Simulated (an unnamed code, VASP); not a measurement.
Si: VASP beside the unnamed code

Contents of INCAR:

```
SYSTEM = Si
PREC = Accurate ; ENCUT = 500
EDIFF = 1E-6 ; ISMEAR = 0
SIGMA = 0.01 ; LREAL = .FALSE.
LASPH = .TRUE. ; NELM = 120
ALGO = Normal ; ISIF = 2
LWAVE = .FALSE. ; LCHARG = .FALSE.
GGA = PS ; NBANDS = 11
GGA_COMPAT = .FALSE.
```

Contents of KPOINTS:

```
Automatic mesh
0
G
  10 10 10
  0 0 0
```

The input POSCAR:

```
Si
1.0
    0.0000000000      2.7155000000      2.7155000000
    2.7155000000      0.0000000000      2.7155000000
    2.7155000000      2.7155000000      0.0000000000
Si
2
Direct
    0.0000000000      0.0000000000      0.0000000000
    0.2500000000      0.2500000000      0.2500000000
```

Input for the unnamed code:

```yaml
crystal:
  lattice:
    - [0.0, 2.7155, 2.7155]
    - [2.7155, 0.0, 2.7155]
    - [2.7155, 2.7155, 0.0]
  atoms:
    - { symbol: Si, position: [0.0, 0.0, 0.0] }
    - { symbol: Si, position: [0.25, 0.25, 0.25] }
basis:
  ecutwfc: 420
kpoints:
  mp_grid: { grid: [10, 10, 10] }
  band_path:
    path:
      - [0.0, 0.0, 0.0]
      - [0.0, 0.0, 0.0]
      - [0.0, 0.0, 0.0]
      - [0.0, 0.0, 0.0]
      - [0.0, 0.0, 0.0]
      - [0.0, 0.0, 0.0]
      - [0.0, 0.0, 0.0]
      - [0.0, 0.0, 0.0]
      - [0.0, 0.0, 0.0]
      - [0.0, 0.0, 0.0]
      - [0.0, 0.0, 0.0]
      - [0.0, 0.0, 0.0]
      - [0.0, 0.0, 0.0]
      - [0.0, 0.0, 0.0]
      - [0.0, 0.0, 0.0]
      - [0.0, 0.0, 0.0]
      - [0.0, 0.0, 0.0]
      - [0.0, 0.0, 0.0]
      - [0.0, 0.0, 0.0]
      - [0.0, 0.0, 0.0]
      - [0.0, 0.0, 0.0]
      - [0.0, 0.0, 0.0]
      - [0.0, 0.0, 0.0]
      - [0.0, 0.0, 0.0]
      - [0.0, 0.0, 0.0]
      - [0.0, 0.0, 0.0]
      - [0.3, 0.3, 0.0]
      - [0.3166666667, 0.3166666667, 0.0]
      - [0.3333333333, 0.3333333333, 0.0]
      - [0.35, 0.35, 0.0]
      - [0.3666666667, 0.3666666667, 0.0]
      - [0.3833333333, 0.3833333333, 0.0]
      - [0.4, 0.4, 0.0]
      - [0.4166666667, 0.4166666667, 0.0]
      - [0.4333333333, 0.4333333333, 0.0]
      - [0.45, 0.45, 0.0]
      - [0.4666666667, 0.4666666667, 0.0]
      - [0.4833333333, 0.4833333333, 0.0]
      - [0.5, 0.5, 0.0]
      - [0.5, 0.5, 0.5]
      - [0.5, 0.5, 0.5]
      - [0.5, 0.5, 0.5]
      - [0.5, 0.5, 0.5]
      - [0.5, 0.5, 0.5]
      - [0.5, 0.5, 0.5]
      - [0.5, 0.5, 0.5]
      - [0.5, 0.5, 0.5]
      - [0.5, 0.5, 0.5]
      - [0.5, 0.5, 0.5]
      - [0.5, 0.5, 0.5]
      - [0.5, 0.5, 0.5]
      - [0.5, 0.5, 0.5]
    npoints: 1
hamiltonian:
  xc: pbesol
  pseudopotentials: { kind: paw, paw: { folder: soft_1 } }
scf:
  occupations: { method: fixed }
  n_extra_bands: 5
output:
  eigenvalues: true
```

Alike in both runs: task single point; functional PBEsol; k mesh 10 × 10 × 10; no spin polarisation.

|  | VASP | unnamed code |
| --- | --- | --- |
| version | VASP 6.6.1 | unnamed code |
| potentials or method | VASP PAW PBE potentials, release 64 (Si) | scalar-relativistic, plane waves, PAW |
| plane-wave cutoff (eV) | 500 | 420 |
| occupations | gaussian, width 0.01 eV | fixed |
| valence electrons in the cell | 8 | 8 |

```csv
,VASP,unnamed code,unnamed code less VASP
gap on the k mesh at the Fermi level (eV),0.47,0.47,+0.006
least direct gap on the mesh (eV),2.52,2.52,+0.002
```

VASP's potentials were made for PBE, not for PBEsol, and the unnamed code warns of the same on its side.

Cost of the runs:

- unnamed code: 2.3 s of wall time on 2 threads of an Intel Xeon at 2.3 GHz, started by `dft run input.yaml --threads 2 --pin off --max-ram 6144MiB --backend cpu --events-out ev --progress --plain --runs-dir out`.

Each run was timed once on a shared host, so it is rough. A time includes anything else that the run computed. The unnamed code was a development build.
